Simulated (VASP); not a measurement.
# Na3SBr (Pm-3m) in VASP: elastic constants with LDA

Aim: the elastic constants of Na3SBr with LDA.

All numbers are computed with VASP 6.6.1; they aren't measurements. Logs are shortened: lines on timing, memory, paths and dates and some standing lists are left out, and cuts for length are marked.

### Step 1. The cell of the first run

Symmetry: Pm-3m, No. 221, cubic system. Conventional cell: a = 4.974 Å, b = 4.974 Å, c = 4.974 Å, α = 90.00°, β = 90.00°, γ = 90.00°. Br (site symmetry m-3m) has 12 Na at 3.52 Å and 8 S at 4.31 Å within 4.6 Å. S (site symmetry m-3m) has 6 Na at 2.49 Å within 3.3 Å. Within 3.3 Å of Na (site symmetry 4/mmm) lie 2 S at 2.49 Å.

### Step 2. Elastic constants, LDA

Contents of INCAR:

```
SYSTEM = Na3SBr
ALGO     = Normal         ! electronic algorithm
EDIFF    = 1E-8           ! SCF threshold, eV
ENCUT    = 600            ! plane-wave cutoff, eV
IBRION   = 6              ! ionic algorithm
ISIF     = 3              ! what is computed and relaxed
ISMEAR   = 0              ! smearing method
LASPH    = .True.         ! aspherical terms in the spheres
LCHARG   = .True.         ! write CHGCAR
LREAL    = .False.        ! projectors in reciprocal space
LWAVE    = .False.        ! write WAVECAR
NBANDS   = 25             ! bands
NELM     = 80             ! most SCF steps
NFREE    = 2            
NSW      = 1              ! ionic steps
POTIM    = 0.015          ! step
PREC     = Accurate       ! precision mode
SIGMA    = 0.01           ! smearing width, eV
```

Contents of KPOINTS:

```
k-points
0
Gamma
  6 6 6
  0 0 0
```

Contents of POSCAR:

```
Na3SBr
1.0
    4.9736000000      0.0000000000      0.0000000000
    0.0000000000      4.9736000000      0.0000000000
    0.0000000000      0.0000000000      4.9736000000
Br S Na
1 1 3
Direct
    0.0000000000      0.0000000000      0.0000000000
    0.5000000000      0.5000000000      0.5000000000
    0.5000000000      0.5000000000      0.0000000000
    0.5000000000      0.0000000000      0.5000000000
    0.0000000000      0.5000000000      0.5000000000
```

Potentials or basis: VASP PAW LDA potentials, release 64 (Br, S, Na_pv).

The run is started by

```
> cat potpaw_LDA.64/Br/POTCAR potpaw_LDA.64/S/POTCAR potpaw_LDA.64/Na_pv/POTCAR > POTCAR
> mpirun -np 1 vasp_std > vasp.out
```

OUTCAR:

```text
SYSTEM = Na3SBr
   EDIFF = 1E-8
   ENCUT = 600
   IBRION = 6
   ISIF = 3
   ISMEAR = 0
   LASPH = .True.
   LREAL = .False.
   NELM = 80
   NFREE = 2
   NSW = 1
   POTIM = 0.015
   PREC = Accurate

 ion  position               nearest neighbor table
   1  0.000  0.000  0.000-
   2  0.500  0.500  0.500-   3 2.49   4 2.49   5 2.49   3 2.49   4 2.49   5 2.49
   3  0.500  0.500  0.000-   2 2.49   2 2.49
   4  0.500  0.000  0.500-   2 2.49   2 2.49
   5  0.000  0.500  0.500-   2 2.49   2 2.49

  LATTYP: Found a simple cubic cell.
 ALAT       =     4.9736000000

  Lattice vectors:

 A1 = (   4.9736000000,   0.0000000000,   0.0000000000)
 A2 = (   0.0000000000,   4.9736000000,   0.0000000000)
 A3 = (   0.0000000000,   0.0000000000,   4.9736000000)

Analysis of symmetry for initial positions (statically):
=====================================================================
 Subroutine PRICEL returns:
 Original cell was already a primitive cell.

 Routine SETGRP: Setting up the symmetry group for a
 simple cubic supercell.

 Subroutine GETGRP returns: Found 48 space group operations
 (whereof 48 operations were pure point group operations)
 out of a pool of 48 trial point group operations.

The static configuration has the point symmetry O_h .

Analysis of symmetry for dynamics (positions and initial velocities):
=====================================================================
 Subroutine PRICEL returns:
 Original cell was already a primitive cell.

 Routine SETGRP: Setting up the symmetry group for a
 simple cubic supercell.

 Subroutine GETGRP returns: Found 48 space group operations
 (whereof 48 operations were pure point group operations)
 out of a pool of 48 trial point group operations.

The dynamic configuration has the point symmetry O_h .

 Subroutine INISYM returns: Found 48 space group operations
 (whereof 48 operations are pure point group operations),
 and found     1 'primitive' translations

----------------------------------------------------------------------------------------

                                     Primitive cell

  volume of cell :     123.0304

  direct lattice vectors                    reciprocal lattice vectors
     4.973600000  0.000000000  0.000000000     0.201061605  0.000000000  0.000000000
     0.000000000  4.973600000  0.000000000     0.000000000  0.201061605  0.000000000
     0.000000000  0.000000000  4.973600000     0.000000000  0.000000000  0.201061605

  length of vectors
     4.973600000  4.973600000  4.973600000     0.201061605  0.201061605  0.201061605

  position of ions in fractional coordinates (direct lattice)
     0.000000000  0.000000000  0.000000000
     0.500000000  0.500000000  0.500000000
     0.500000000  0.500000000  0.000000000
     0.500000000  0.000000000  0.500000000
     0.000000000  0.500000000  0.500000000

  ion indices of the primitive-cell ions
   primitive index   ion index
                 1           1
                 2           2
                 3           3
                 4           4
                 5           5

----------------------------------------------------------------------------------------

 KPOINTS: k-points

Automatic generation of k-mesh.
 Grid dimensions read from file:
[... 117 lines left out ...]
  -------------------------------------------------------------------------------------
  Total        1.6074640      1.6074640      1.6074640     -0.0000000     -0.0000000      0.0000000
  in kB       20.9333762     20.9333762     20.9333762     -0.0000000     -0.0000000      0.0000000
  external PRESSURE =      20.9333762 kB  Pullay stress =       0.0000000 kB
[... 98 lines left out ...]
  FREE ENERGIE OF THE ION-ELECTRON SYSTEM (eV)
  ---------------------------------------------------
  free  energy   TOTEN  =       -16.8575905465 eV

  energy  without entropy=      -16.8575905465  energy(sigma->0) =      -16.85759055

 E-fermi :   0.0854     XC(G=0):  -8.3549

 val. band max:       -0.0456972849   @ k =   0.0000   0.0000   0.0000
 cond. band min:       2.4969336252   @ k =   0.0000   0.0000   0.0000
 fundamental gap:      2.5426309101
 Fermi energy:         0.0854452298

 k-point     1 :       0.0000    0.0000    0.0000
  band No.  band energies     occupation
      1     -22.0375      2.00000
      2     -22.0317      2.00000
      3     -22.0317      2.00000
      4     -22.0208      2.00000
      5     -21.9860      2.00000
      6     -21.9860      2.00000
[... 661 lines left out ...]
     24       8.1988      0.00000
     25       8.6164      0.00000

 [... further k-points ...]

[... ionic steps 4 to 18 ...]

--------------------------------------- Ionic step       19  -------------------------------------------

 number of electron      33.9999980 magnetization

------------------------ aborting loop because EDIFF is reached ----------------------------------------
[... 73 lines left out ...]
--------------------------------------- Ionic step       21  -------------------------------------------

 number of electron      33.9999980 magnetization

 Free energy of the ion-electron system (eV)
  ---------------------------------------------------
  ext. energy  EPLUGINS =         0.00000000
  ---------------------------------------------------
  free energy    TOTEN  =       -16.88784592 eV

  energy without entropy =      -16.88784592  energy(sigma->0) =      -16.88784592

 E-fermi :  -0.0502     XC(G=0):  -8.2939

 val. band max:       -0.1430848174   @ k =   0.0000   0.0000   0.0000
 cond. band min:       2.3875282231   @ k =   0.0000   0.0000   0.0000
 fundamental gap:      2.5306130405
 Fermi energy:        -0.0501597017

 k-point     1 :       0.0000    0.0000    0.0000
  band No.  band energies     occupation
      1     -22.1244      2.00000
      2     -22.1244      2.00000
      3     -22.1244      2.00000
      4     -22.1048      2.00000
      5     -22.1047      2.00000
      6     -22.1047      2.00000
[... 661 lines left out ...]
     24       8.3113      0.00000
     25       8.9340      0.00000

 [... further k-points ...]
[... 5 lines left out ...]
  --------------------------------------------------------------------------------------
  -------------------------------------------------------------------------------------
  Total        1.6092042      1.6092042      1.6167239      0.0000000      0.0000000      0.0000000
  in kB       20.9560380     20.9560380     21.0539644      0.0000000      0.0000000      0.0000000
  external PRESSURE =      20.9886801 kB  Pullay stress =       0.0000000 kB
[... 20 lines left out ...]
  FREE ENERGIE OF THE ION-ELECTRON SYSTEM (eV)
  ---------------------------------------------------
  free  energy   TOTEN  =       -16.8878459239 eV

  energy  without entropy=      -16.8878459239  energy(sigma->0) =      -16.88784592

 INTERNAL STRAIN TENSORS FROM STRAINED CELLS
 ============================================

 INTERNAL STRAIN TENSOR FOR ION    1 for displacements in x,y,z  (eV/Angst):
          X           Y           Z          XY          YZ          ZX
  --------------------------------------------------------------------------------
  x     0.00000     0.00000     0.00000     0.00000     0.00000     0.00000
  y     0.00000     0.00000     0.00000     0.00000     0.00000     0.00000
  z     0.00000     0.00000     0.00000     0.00000     0.00000     0.00000

 INTERNAL STRAIN TENSORS FROM DISPLACED ATOMS
 ============================================

 INTERNAL STRAIN TENSOR FOR ION    1 for displacements in x,y,z  (eV/Angst):
          X           Y           Z          XY          YZ          ZX
  --------------------------------------------------------------------------------
  x     0.00000     0.00000     0.00000     0.00000     0.00000     0.00000
  y     0.00000     0.00000     0.00000     0.00000     0.00000     0.00000
  z     0.00000     0.00000     0.00000     0.00000     0.00000     0.00000

 INTERNAL STRAIN TENSOR FOR ION    5 for displacements in x,y,z  (eV/Angst):
          X           Y           Z          XY          YZ          ZX
  --------------------------------------------------------------------------------
  x     0.00000     0.00000     0.00000     0.00000     0.00000     0.00000
  y     0.00000     0.00000     0.00000     0.00000     0.00000     0.00000
  z     0.00000     0.00000     0.00000     0.00000     0.00000     0.00000

 Eigenvectors and eigenvalues of the dynamical matrix
 ----------------------------------------------------

   1 f  =   12.413833 THz    77.998413 2PiTHz  414.080895 cm-1    51.339465 meV
             X         Y         Z           dx          dy          dz
      0.000000  0.000000  0.000000     0.000000   -0.000000   -0.006204
      2.486800  2.486800  2.486800    -0.000000    0.000000    0.617638
      2.486800  2.486800  0.000000    -0.000000   -0.000000   -0.784983
      2.486800  0.000000  2.486800    -0.000000   -0.000000    0.033816
      0.000000  2.486800  2.486800     0.000000   -0.000000    0.033816
[... 105 lines left out ...]
  15 f/i=    1.868164 THz    11.738022 2PiTHz   62.315253 cm-1     7.726103 meV
             X         Y         Z           dx          dy          dz
      0.000000  0.000000  0.000000    -0.599883    0.095238    0.027743
      2.486800  2.486800  2.486800    -0.017586    0.002792    0.000813
      2.486800  2.486800  0.000000     0.553050   -0.087802   -0.001783
      2.486800  0.000000  2.486800     0.553050   -0.006121   -0.025577
      0.000000  2.486800  2.486800     0.038552   -0.087802   -0.025577

--------------------------------------------------------------------------------------------------------

 ELASTIC MODULI CONTR FROM IONIC RELAXATION (kBar)
 Direction    XX          YY          ZZ          XY          YZ          ZX
 --------------------------------------------------------------------------------
 XX           0.0000      0.0000      0.0000      0.0000      0.0000      0.0000
 YY           0.0000      0.0000      0.0000      0.0000      0.0000      0.0000
 ZZ           0.0000      0.0000      0.0000      0.0000      0.0000      0.0000
 XY           0.0000      0.0000      0.0000      0.0000      0.0000      0.0000
 YZ           0.0000      0.0000      0.0000      0.0000      0.0000      0.0000
 ZX           0.0000      0.0000      0.0000      0.0000      0.0000      0.0000
 --------------------------------------------------------------------------------

 TOTAL ELASTIC MODULI (kBar)
 Direction    XX          YY          ZZ          XY          YZ          ZX
 --------------------------------------------------------------------------------
 XX         769.7671     69.3649     69.3649     -0.0000      0.0000     -0.0000
 YY          69.3649    769.7671     69.3649     -0.0000      0.0000      0.0000
 ZZ          69.3649     69.3649    769.7671      0.0000      0.0000      0.0000
 XY          -0.0000     -0.0000      0.0000     68.0755      0.0000      0.0000
 YZ           0.0000      0.0000      0.0000      0.0000     68.0755      0.0000
 ZX          -0.0000      0.0000      0.0000      0.0000      0.0000     68.0755
 --------------------------------------------------------------------------------
```

Wall time 42 min (1 thread of Oxide Virtual Turin-like, shared host); peak memory 0.49 GiB.

Results:

- Elastic constants C11, C12, C44: 79, 9, 7 GPa
- Voigt bulk modulus: 32 GPa
- Highest phonon frequency at Γ, LO-TO splitting left out: 414 cm⁻¹
- Most unstable mode: 62i cm⁻¹

Phonon frequencies in cm⁻¹ (negative: imaginary):
```tsv
q point	frequencies
(0.000, 0.000, 0.000)	-62 -62 -62 -62 -62 -62 0 0 0 103 103 103 414 414 414
```

Elastic tensor in Voigt notation (GPa, in the Cartesian axes of the cell as first typed):
```
79  9  9  0  0  0
 9 79  9  0  0  0
 9  9 79  0  0  0
 0  0  0  7  0  0
 0  0  0  0  7  0
 0  0  0  0  0  7
```

Clamped-ion elastic tensor (GPa):
```
79  9  9  0  0  0
 9 79  9  0  0  0
 9  9 79  0  0  0
 0  0  0  7  0  0
 0  0  0  0  7  0
 0  0  0  0  0  7
```

Pressure term: the cell is under a pressure of 2.1 GPa, the mean of the first three numbers on OUTCAR's first "in kB" line. By the convention of its IBRION = 6 tables, VASP leaves the pressure out of the nine constants of the upper-left block (C11, C12, …, C33). The slopes of stress against strain, which give the moduli and decide stability, include it. So 2.1 GPa was added to those nine, and the others, such as C44, are unchanged. That makes C11 79 GPa in place of 77, and the Voigt bulk modulus 32 GPa in place of 30. The table in the OUTCAR excerpt is as VASP printed it.

Caveat: the cell is under stress, which shifts elastic constants; some modes are imaginary.
